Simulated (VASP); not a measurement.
Runs of VASP 6.6.1 on Ir. The structure is that of space group Fm-3m (No. 225), or close to it. The cells are those of the table. 

| task | potentials or basis | cell | k mesh | cutoff (eV) | second run | gap on the mesh (eV) | pressure (GPa) |
| --- | --- | --- | --- | --- | --- | --- | --- |
| single point | VASP PAW PBE potentials, release 64 (Ir) | a = 2.799 Å, angles 122.4, 122.4, 85.8°, 1 atom | 10 × 10 × 10 | 500 | - | none | (a) |
| single point | VASP PAW PBE potentials, release 64 (Ir) | a = 2.725 Å, angles 60.0°, 1 atom | 8 × 8 × 8 | 500 | - | none | -4.6 |
| single point | VASP PAW PBE potentials, release 64 (Ir) | a = 2.707 Å, angles 60.0°, 1 atom | 9 × 9 × 9 | 500 | - | none | 1.0 |
| relaxation of cell and atoms | VASP PAW PBE potentials, release 64 (Ir) | relaxed from a = 2.725 Å, angles 60.0°, 1 atom | 8 × 8 × 8 | 600 | - | none | -0.1 |
| single point | VASP PAW PBE potentials, release 64 (Ir_sv_GW) | a = 2.713 Å, angles 60.0°, 1 atom | 8 × 8 × 8 | 500 | valence_matched | none | -3.6 |

Alike in all rows: level PBEsol; no spin polarisation; smearing gaussian 0.1 eV.

Task: Fill in the values left out.

Result: (a) -17.6.

Caveats: the PAW data sets were made with another functional, which shifts forces and pressure a little; spin-orbit coupling is left out, which moves the levels of the heavy elements.

A k mesh can miss the band edges, and the runs leave out spin-orbit coupling on Ir.

A gap of «none» marks levels without a gap at the run's occupations.

The runs don't all hold the same shells in valence.

Wall times: PBEsol single point (4 runs), 3.5 to 8 s each; PBEsol cell relaxation, 7.5 s. They ran on one MPI rank of Intel Xeon 6975P-C (Granite Rapids) or Intel Xeon Platinum 8488C (Sapphire Rapids). Launch command: `mpirun -np 1 vasp_std > vasp.out`. The times give a sense of scale, and aren't a controlled comparison. The hosts were shared with other jobs, which can slow a run.
